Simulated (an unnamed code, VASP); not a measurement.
**SiC in VASP and in the unnamed code**

Contents of INCAR:

```
SYSTEM = SiC
PREC = Accurate ; ENCUT = 600
EDIFF = 1E-6 ; ISMEAR = 0
SIGMA = 0.02 ; LREAL = .FALSE.
LASPH = .TRUE. ; NELM = 120
ALGO = Normal ; ISIF = 2
LWAVE = .FALSE. ; LCHARG = .TRUE.
LELF = .TRUE. ; LVHAR = .TRUE.
NBANDS = 11 ; GGA_COMPAT = .FALSE.
```

The input KPOINTS:

```
Automatic mesh
0
G
  12 12 12
  0 0 0
```

The input POSCAR:

```
SiC
1.0
    0.0000000000      2.1645334641      2.1645334641
    2.1645334641      0.0000000000      2.1645334641
    2.1645334641      2.1645334641      0.0000000000
Si C
1 1
Direct
    0.0000000000      0.0000000000      0.0000000000
    0.2500000000      0.2500000000      0.2500000000
```

Input for the unnamed code:

```yaml
crystal:
  lattice:
    - [0.0, 2.1645334641, 2.1645334641]
    - [2.1645334641, 0.0, 2.1645334641]
    - [2.1645334641, 2.1645334641, 0.0]
  atoms:
    - { symbol: Si, position: [0.0, 0.0, 0.0] }
    - { symbol: C, position: [0.25, 0.25, 0.25] }
basis:
  ecutwfc: 420
kpoints:
  mp_grid: { grid: [12, 12, 12] }
  band_path:
    path:
      - [[0.0, 0.0, 0.0], [-0.5, -0.5, 0.0], [-0.375, -0.375, 0.25]]
      - [[-0.375, 0.0, 0.375], [0.0, 0.0, 0.0], [0.0, 0.0, 0.5], [-0.5, -0.25, 0.25], [-0.5, -0.5, 0.0]]
    npoints: 10
hamiltonian:
  xc: lda
  pseudopotentials: { kind: paw, paw: { folder: soft_1 } }
scf:
  occupations: { method: gaussian, width: 0.02 }
  n_extra_bands: 7
output:
  forces: true
  stress: true
  eigenvalues: true
```

Alike in both runs: task single point; functional LDA; k mesh 12 × 12 × 12; occupations gaussian, width 0.02 eV; no spin polarisation.

|  | VASP | unnamed code |
| --- | --- | --- |
| version | VASP 6.6.1 | unnamed code |
| potentials or method | VASP PAW LDA potentials, release 64 (Si, C), cutoff 600 eV | scalar-relativistic, plane waves, PAW |
| valence electrons in the cell | 8 | 8 |

|  | VASP | unnamed code | unnamed code less VASP |
| --- | --- | --- | --- |
| gap on the k mesh at the Fermi level (eV) | 1.29 | 1.30 | +0.013 |
| least direct gap on the mesh (eV) | 4.52 | 4.54 | +0.017 |
| pressure (GPa) | 0.2 | 0.0 | -0.24 |

LDA's correlation is that of Perdew and Zunger in VASP and of Perdew and Wang (1992) in the unnamed code.

Cost of the runs:

- unnamed code: 1.2 s of wall time on 2 threads of an AMD EPYC 7R13 (Zen 3), started by `dft run input.yaml --threads 2 --pin off --max-ram 32768MiB --backend cpu --events-out ev --progress --plain --runs-dir out`.

Each time is that of a single run on a host shared with other jobs, which can slow it. A run may also have computed things that aren't shown. The unnamed code was a development build. These times show the scale of the cost.
